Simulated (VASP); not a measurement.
Wanted: the native input for a VASP 6.6.1 run.

```yaml
Task: single point
Functional: PBE
Potentials_or_basis: VASP PAW PBE potentials, release 64 (Zr_sv, S)
Cutoff: 500 eV
k_mesh: 6 × 6 × 4
Occupations: gaussian, width 0.01 eV
Spin: no spin polarisation
Dipole_correction: no
Further_INCAR_settings: ALGO = Normal; EDIFF = 1e-06; NBANDS = 19
```

The structure of ZrS2 lies in POSCAR:

```
ZrS2
1.0
    3.5424722689      0.0000000000      0.0000000000
   -1.7712361344      3.0678709771      0.0000000000
    0.0000000000      0.0000000000      5.3718340253
Zr S
1 2
Direct
    0.0000000000      0.0000000000      0.0000000000
    0.6666666667      0.3333333333      0.7253669024
    0.3333333333      0.6666666667      0.2746330976
```

The input as run:

INCAR

```
SYSTEM = ZrS2
PREC = Accurate
ENCUT = 500
EDIFF = 1E-6
ISMEAR = 0
SIGMA = 0.01
LREAL = .False.
LASPH = .True.
NELM = 120
ALGO = Normal
ISIF = 2
LWAVE = .False.
LCHARG = .False.
GGA = PE
NBANDS = 19
GGA_COMPAT = .False.
```

KPOINTS

```
regular mesh
0
Gamma
  6 6 4
  0 0 0
```

Potentials or basis: VASP PAW PBE potentials, release 64 (Zr_sv, S).

Command:

```console
$ cat potpaw_PBE.64/Zr_sv/POTCAR potpaw_PBE.64/S/POTCAR > POTCAR
$ mpirun -np 1 vasp_std > vasp.out
```

Results of the run:

```yaml
Pressure: 10.0 GPa
Largest_force: 0.005 eV/Å
Band_gap_on_the_k_mesh: 0.07 eV (least direct gap 1.07 eV)
```

Caveat: the cell stands under pressure; semilocal functionals underestimate gaps, and a narrow one can read as zero.

It took 29 s on 1 thread of AMD EPYC 7R43 64-Core Processor (Zen 3), on a shared host, peak memory 0.15 GiB.
